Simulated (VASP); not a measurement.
# H6C2SO2 (Cmcm) in VASP: single point with PBE

Aim: the single point of H6C2SO2 with PBE.

All numbers are computed with VASP 6.6.1; they aren't measurements. Logs are shortened: lines on timing, memory, paths and dates and some standing lists are left out, and cuts for length are marked.

### Step 1. The cell of the first run

Symmetry: Cmcm, No. 63, orthorhombic system. Conventional cell: a = 7.539 Å, b = 8.051 Å, c = 8.195 Å, α = 90.00°, β = 90.00°, γ = 90.00°. Within 1.5 Å of H (site symmetry m) lie 1 C at 1.10 Å. Within 1.5 Å of H (site symmetry 1) lie 1 C at 1.10 Å. C (site symmetry m) has 3 H at 1.10 Å within 1.5 Å. Within 2.0 Å of S (site symmetry m2m) lie 2 O at 1.46 Å and 2 C at 1.78 Å. Within 2.0 Å of O (site symmetry m) lie 1 S at 1.46 Å.

### Step 2. Single point, PBE

Contents of INCAR:

```
PREC     = Accurate       # precision mode
ENCUT    = 520            # plane-wave cutoff, eV
EDIFF    = 1E-7           # SCF threshold, eV
ISMEAR   = 0              # smearing method
SIGMA    = 0.02           # smearing width, eV
LREAL    = Auto         
LASPH    = T              # aspherical terms in the spheres
NELM     = 80             # most SCF steps
ALGO     = Normal         # electronic algorithm
ISIF     = 2              # what is computed and relaxed
LWAVE    = F              # write WAVECAR
LCHARG   = F              # write CHGCAR
GGA      = PE             # functional
NBANDS   = 49             # bands
```

Contents of KPOINTS:

```
regular mesh
0
Gamma
  4 4 4
```

Contents of POSCAR:

```
H6C2SO2
1.0
    3.7696061520     -4.0253871417      0.0000000000
    3.7696061520      4.0253871417      0.0000000000
    0.0000000000      0.0000000000      8.1954325016
H C S O
12 4 2 4
Direct
    0.7996162574      0.2003837426      0.5304299760
    0.2003837426      0.7996162574      0.0304299760
    0.2003837426      0.7996162574      0.4695700240
    0.7996162574      0.2003837426      0.9695700240
    0.7652572085      0.4744004213      0.4142006808
    0.2347427915      0.5255995787      0.9142006808
    0.4744004213      0.7652572085      0.5857993192
    0.5255995787      0.2347427915      0.0857993192
    0.2347427915      0.5255995787      0.5857993192
    0.7652572085      0.4744004213      0.0857993192
    0.5255995787      0.2347427915      0.4142006808
    0.4744004213      0.7652572085      0.9142006808
    0.7221972224      0.2778027776      0.4203661104
    0.2778027776      0.7221972224      0.9203661104
    0.2778027776      0.7221972224      0.5796338896
    0.7221972224      0.2778027776      0.0796338896
    0.8594981419      0.1405018581      0.2500000000
    0.1405018581      0.8594981419      0.7500000000
    0.1201001532      0.2116455342      0.2500000000
    0.8798998468      0.7883544658      0.7500000000
    0.2116455342      0.1201001532      0.7500000000
    0.7883544658      0.8798998468      0.2500000000
```

Potentials or basis: VASP PAW PBE potentials, release 64 (H, C, S, O).

Command:

```sh
cat potpaw_PBE.64/H/POTCAR potpaw_PBE.64/C/POTCAR potpaw_PBE.64/S/POTCAR potpaw_PBE.64/O/POTCAR > POTCAR
mpirun -np 1 vasp_std > vasp.out
```

OUTCAR:

```text
PREC = Accurate
   ENCUT = 520
   EDIFF = 1E-7
   ISMEAR = 0
   LREAL = Auto
   LASPH = T
   NELM = 80
   ISIF = 2
   GGA = PE

 ion  position               nearest neighbor table
   1  0.800  0.200  0.530-  13 1.10
   2  0.200  0.800  0.030-  14 1.10
   3  0.200  0.800  0.470-  15 1.10
   4  0.800  0.200  0.970-  16 1.10
   5  0.765  0.474  0.414-  13 1.10
   6  0.235  0.526  0.914-  14 1.10
   7  0.474  0.765  0.586-  15 1.10
   8  0.526  0.235  0.086-  16 1.10
   9  0.235  0.526  0.586-  15 1.10
  10  0.765  0.474  0.086-  16 1.10
  11  0.526  0.235  0.414-  13 1.10
  12  0.474  0.765  0.914-  14 1.10
  13  0.722  0.278  0.420-   5 1.10  11 1.10   1 1.10  17 1.78
  14  0.278  0.722  0.920-   6 1.10  12 1.10   2 1.10  18 1.78
  15  0.278  0.722  0.580-   7 1.10   9 1.10   3 1.10  18 1.78
  16  0.722  0.278  0.080-   8 1.10  10 1.10   4 1.10  17 1.78
  17  0.859  0.141  0.250-  19 1.46  22 1.46  13 1.78  16 1.78
  18  0.141  0.859  0.750-  20 1.46  21 1.46  14 1.78  15 1.78
  19  0.120  0.212  0.250-  17 1.46
  20  0.880  0.788  0.750-  18 1.46
  21  0.212  0.120  0.750-  18 1.46
  22  0.788  0.880  0.250-  17 1.46

  LATTYP: Found a base centered orthorhombic cell.
 ALAT       =     7.5392123040
 B/A-ratio  =     1.0678535050
 C/A-ratio  =     1.0870409495

  Lattice vectors:

 A1 = (   3.7696061520,  -4.0253871417,   0.0000000000)
 A2 = (   3.7696061520,   4.0253871417,   0.0000000000)
 A3 = (   0.0000000000,   0.0000000000,   8.1954325016)

Analysis of symmetry for initial positions (statically):
=====================================================================
 Subroutine PRICEL returns:
 Original cell was already a primitive cell.

 Routine SETGRP: Setting up the symmetry group for a
 base centered orthorhombic supercell.

 Subroutine GETGRP returns: Found  8 space group operations
 (whereof  4 operations were pure point group operations)
 out of a pool of  8 trial point group operations.

The static configuration has the point symmetry C_2h.
 The point group associated with its full space group is D_2h.

Analysis of symmetry for dynamics (positions and initial velocities):
=====================================================================
 Subroutine PRICEL returns:
 Original cell was already a primitive cell.

 Routine SETGRP: Setting up the symmetry group for a
 base centered orthorhombic supercell.

 Subroutine GETGRP returns: Found  8 space group operations
 (whereof  4 operations were pure point group operations)
 out of a pool of  8 trial point group operations.

The dynamic configuration has the point symmetry C_2h.
 The point group associated with its full space group is D_2h.

 Subroutine INISYM returns: Found  8 space group operations
 (whereof  4 operations are pure point group operations),
 and found     1 'primitive' translations

----------------------------------------------------------------------------------------

                                     Primitive cell

  volume of cell :     248.7170

  direct lattice vectors                    reciprocal lattice vectors
     3.769606152 -4.025387142  0.000000000     0.132639851 -0.124211655  0.000000000
     3.769606152  4.025387142  0.000000000     0.132639851  0.124211655  0.000000000
     0.000000000  0.000000000  8.195432502     0.000000000  0.000000000  0.122019186

  length of vectors
     5.514859217  5.514859217  8.195432502     0.181719194  0.181719194  0.122019186

  position of ions in fractional coordinates (direct lattice)
     0.799616257  0.200383743  0.530429976
     0.200383743  0.799616257  0.030429976
     0.200383743  0.799616257  0.469570024
     0.799616257  0.200383743  0.969570024
     0.765257209  0.474400421  0.414200681
     0.234742791  0.525599579  0.914200681
[... 14 lines left out ...]
     0.211645534  0.120100153  0.750000000
     0.788354466  0.879899847  0.250000000

  ion indices of the primitive-cell ions
   primitive index   ion index
                 1           1
                 2           2
                 3           3
                 4           4
                 5           5
                 6           6
[... 14 lines left out ...]
                21          21
                22          22

----------------------------------------------------------------------------------------

 KPOINTS: regular mesh

Automatic generation of k-mesh.
 Grid dimensions read from file:
 generate k-points for:    4    4    4

 Generating k-lattice:

  Cartesian coordinates                     Fractional coordinates (reciprocal lattice)
     0.033159963 -0.031052914  0.000000000     0.250000000 -0.000000000  0.000000000
     0.033159963  0.031052914  0.000000000    -0.000000000  0.250000000  0.000000000
     0.000000000  0.000000000  0.030504796     0.000000000  0.000000000  0.250000000

  Length of vectors
     0.045429799  0.045429799  0.030504796

  Shift w.r.t. Gamma in fractional coordinates (k-lattice)
     0.000000000  0.000000000  0.000000000

 Subroutine IBZKPT returns following result:
 ===========================================

 Found     21 irreducible k-points:

 Following reciprocal coordinates:
            Coordinates               Weight
  0.000000  0.000000  0.000000      1.000000
  0.250000 -0.000000  0.000000      4.000000
  0.500000 -0.000000  0.000000      2.000000
  0.250000  0.250000  0.000000      2.000000
  0.500000  0.250000  0.000000      4.000000
 -0.250000  0.250000  0.000000      2.000000
[... 13 lines left out ...]
 -0.250000  0.250000  0.500000      2.000000
  0.500000  0.500000  0.500000      1.000000
   k-points           NKPTS =     21   k-points in BZ     NKDIM =     21   number of bands    NBANDS=     49
   number of dos      NEDOS =    301   number of ions     NIONS =     22
   total plane-waves  NPLWV = 112896
   dimension x,y,z NGX =    42 NGY =   42 NGZ =   64
   dimension x,y,z NGXF=    84 NGYF=   84 NGZF=  128
   ions per type =              12   4   2   4
   NGX,Y,Z   is equivalent  to a cutoff of  12.66, 12.66, 12.98 a.u.
   NGXF,Y,Z  is equivalent  to a cutoff of  25.32, 25.32, 25.97 a.u.
 SYSTEM =  unknown system
   PREC   = accura    normal or accurate (medium, high low for compatibility)
   ISTART =      0    job   : 0-new  1-cont  2-samecut
   ICHARG =      2    charge: 1-file 2-atom 10-const
   ISPIN  =      1    spin polarized calculation?
   LNONCOLLINEAR =      F non collinear calculations
   LSORBIT =      F    spin-orbit coupling
   LASPH  =      T    aspherical Exc in radial PAW
   ENCUT  =  520.0 eV  38.22 Ry    6.18 a.u.  10.25 10.25 15.24*2*pi/ulx,y,z
   NELM   =     80;   NELMIN=  2; NELMDL= -5     # of ELM steps
   EDIFF  = 0.1E-06   stopping-criterion for ELM
   LREAL  =      T    real-space projection
   EDIFFG = 0.1E-05   stopping-criterion for IOM
   NSW    =      0    number of steps for IOM
   IBRION =     -1    ionic relax: 0-MD 1-quasi-New 2-CG
   NFREE  =      0    steps in history (QN), initial steepest desc. (CG)
   ISIF   =      2    stress and relaxation
   ISYM   =      2    0-nonsym 1-usesym 2-fastsym
   POTIM  = 0.5000    time-step for ionic-motion
   TEBEG  =    0.0;   TEEND  =   0.0 temperature during run
   PSTRESS=    0.0 pullay stress
   NELECT =      64.0000    total number of electrons
   NUPDOWN=      -1.0000    fix difference up-down
   EMIN   =  10.00;   EMAX   =-10.00  energy-range for DOS
   EFERMI =   0.00;   METHOD = LEGACY
   ISMEAR =     0;   SIGMA  =   0.02  broadening in eV -4-tet -1-fermi 0-gaus
   EFERMI_NEDOS =   21; number of points for ismear=-14 and -15
   IALGO  =     38    algorithm
   IMIX   =      4    mixing-type and parameters
     AMIX     =   0.40;   BMIX     =  1.00
     AMIX_MAG =   1.60;   BMIX_MAG =  1.00
  volume/ion in A,a.u.               =      11.31        76.29
  Fermi-wavevector in a.u.,A,eV,Ry     =   1.041277  1.967728 14.752226  1.084258
  Thomas-Fermi vector in A             =   2.175891
   LORBIT       =      0    0 simple, 1 ext, 2 COOP (PROOUT), +10 PAW based schemes
   GGA     = PE    functional components
   LHFCALC =     F    Hartree Fock is set to
   AEXX    =    0.0000 exact exchange contribution
   IVDW    =     0    specifies the selected vdW correction
   LEPSILON=     F    determine dielectric tensor
   LRPA    =     F    only Hartree local field effects (RPA)
 non-spin polarized calculation
 Gauss-broadening in eV      SIGMA  =   0.02
  energy-cutoff  :      520.00
  volume of cell :      248.72
 maximum number of plane-waves:      6716
 NGX is ok and might be reduce to    42
   NGX = 21   NGY = 21   NGZ = 31

 number of electron      64.0000016 magnetization

 Free energy of the ion-electron system (eV)
  ---------------------------------------------------
  ext. energy  EPLUGINS =         0.00000000
  ---------------------------------------------------
  free energy    TOTEN  =      -115.61749705 eV

  energy without entropy =     -115.61749705  energy(sigma->0) =     -115.61749705

 E-fermi :  -2.3040     XC(G=0):  -7.2727

 val. band max:       -2.4383193344   @ k =   0.0000   0.0000   0.0000
 cond. band min:       3.4986216252   @ k =   0.0000   0.0000   0.0000
 fundamental gap:      5.9369409596
 Fermi energy:        -2.3040038673

 k-point     1 :       0.0000    0.0000    0.0000
  band No.  band energies     occupation
      1     -23.2681      2.00000
      2     -23.2521      2.00000
      3     -20.4761      2.00000
      4     -20.4706      2.00000
      5     -15.2046      2.00000
      6     -15.1745      2.00000
[... 36 lines left out ...]
     43       6.8405      0.00000
     44       6.9889      0.00000

 k-point     2 :       0.2500   -0.0000    0.0000
  band No.  band energies     occupation
      1     -23.2647      2.00000
      2     -23.2500      2.00000
      3     -20.4793      2.00000
      4     -20.4730      2.00000
      5     -15.2443      2.00000
      6     -15.1906      2.00000
[... 36 lines left out ...]
     43       6.8897      0.00000
     44       6.9593      0.00000

 k-point     3 :       0.5000   -0.0000    0.0000
  band No.  band energies     occupation
      1     -23.2611      2.00000
      2     -23.2480      2.00000
      3     -20.4825      2.00000
      4     -20.4754      2.00000
      5     -15.2791      2.00000
      6     -15.2105      2.00000
[... 36 lines left out ...]
     43       6.7383      0.00000
     44       6.8951      0.00000

 k-point     4 :       0.2500    0.2500    0.0000
  band No.  band energies     occupation
      1     -23.2612      2.00000
      2     -23.2478      2.00000
      3     -20.4824      2.00000
      4     -20.4753      2.00000
      5     -15.2467      2.00000
      6     -15.2435      2.00000
[... 741 lines left out ...]
     43       6.5137      0.00000
     44       6.5137      0.00000

 k-point    20 :      -0.2500    0.2500    0.5000
  band No.  band energies     occupation
      1     -23.2546      2.00000
      2     -23.2546      2.00000
      3     -20.4786      2.00000
      4     -20.4786      2.00000
      5     -15.2462      2.00000
      6     -15.2462      2.00000
[... 36 lines left out ...]
     43       6.6909      0.00000
     44       6.6909      0.00000

 k-point    21 :       0.5000    0.5000    0.5000
  band No.  band energies     occupation
      1     -23.2491      2.00000
      2     -23.2491      2.00000
      3     -20.4837      2.00000
      4     -20.4837      2.00000
      5     -15.2995      2.00000
      6     -15.2995      2.00000
[... 36 lines left out ...]
     43       6.5767      0.00000
     44       6.5767      0.00000
 [bands above 44 left out]

------------------------ aborting loop because EDIFF is reached ----------------------------------------

  FORCE on cell =-STRESS in cart. coord.  units (eV):
  Direction    XX          YY          ZZ          XY          YZ          ZX
  --------------------------------------------------------------------------------------
  -------------------------------------------------------------------------------------
  Total       -1.1293816     -0.6711269     -0.4324389      0.0000000      0.0000000      0.0000000
  in kB       -7.2752142     -4.3232439     -2.7856709      0.0000000      0.0000000      0.0000000
  external PRESSURE =      -4.7947097 kB  Pullay stress =       0.0000000 kB

 VOLUME and BASIS-vectors are now :
 -----------------------------------------------------------------------------
  energy-cutoff  :      520.00
  volume of cell :      248.72
      direct lattice vectors                 reciprocal lattice vectors
     3.769606152 -4.025387142  0.000000000     0.132639851 -0.124211655  0.000000000
     3.769606152  4.025387142  0.000000000     0.132639851  0.124211655  0.000000000
     0.000000000  0.000000000  8.195432502     0.000000000  0.000000000  0.122019186

 POSITION                                       TOTAL-FORCE (eV/Angst)
 -----------------------------------------------------------------------------------
      3.76961     -2.41214      4.34710        -0.000000     -0.019631      0.013999
      3.76961      2.41214      0.24939        -0.000000      0.019631      0.013999
      3.76961      2.41214      3.84833        -0.000000      0.019631     -0.013999
      3.76961     -2.41214      7.94605        -0.000000     -0.019631     -0.013999
      4.67302     -1.17081      3.39455         0.019324      0.011941     -0.005564
      2.86619      1.17081      7.49227        -0.019324     -0.011941     -0.005564
[... 14 lines left out ...]
      1.25055     -0.36851      6.14657        -0.173450     -0.098776      0.000000
      6.28866      0.36851      2.04886         0.173450      0.098776     -0.000000
 -----------------------------------------------------------------------------------
    total drift:                                0.000000     -0.000000      0.000000

  FREE ENERGIE OF THE ION-ELECTRON SYSTEM (eV)
  ---------------------------------------------------
  free  energy   TOTEN  =      -115.6174970453 eV

  energy  without entropy=     -115.6174970453  energy(sigma->0) =     -115.61749705
```

Wall time 10 min (1 thread of Oxide Virtual Turin-like, shared host); peak memory 0.37 GiB.

What came out:

```yaml
Free_energy: -115.6175 eV
Pressure: -0.5 GPa
Largest_force: 0.200 eV/Å
Band_gap_on_the_k_mesh: 5.94 eV
```

Forces on the atoms (eV/Å):
```
H    0.000 -0.020  0.014
H    0.000  0.020  0.014
H    0.000  0.020 -0.014
H    0.000 -0.020 -0.014
H    0.019  0.012 -0.006
H   -0.019 -0.012 -0.006
H    0.019 -0.012  0.006
H   -0.019  0.012  0.006
H   -0.019 -0.012  0.006
H    0.019  0.012  0.006
H   -0.019  0.012 -0.006
H    0.019 -0.012 -0.006
C    0.000 -0.020 -0.032
C    0.000  0.020 -0.032
C    0.000  0.020  0.032
C    0.000 -0.020  0.032
S    0.000 -0.160  0.000
S    0.000  0.160  0.000
O   -0.173  0.099  0.000
O    0.173 -0.099  0.000
O   -0.173 -0.099  0.000
O    0.173  0.099  0.000
```

Stress tensor (GPa, compression positive):
```
-0.73  0.00  0.00
 0.00 -0.43  0.00
 0.00  0.00 -0.28
```

Caveat: this functional lacks dispersion, which holds the molecules together, so the pressure and a relaxed volume are unreliable. A k mesh can miss the band edges.
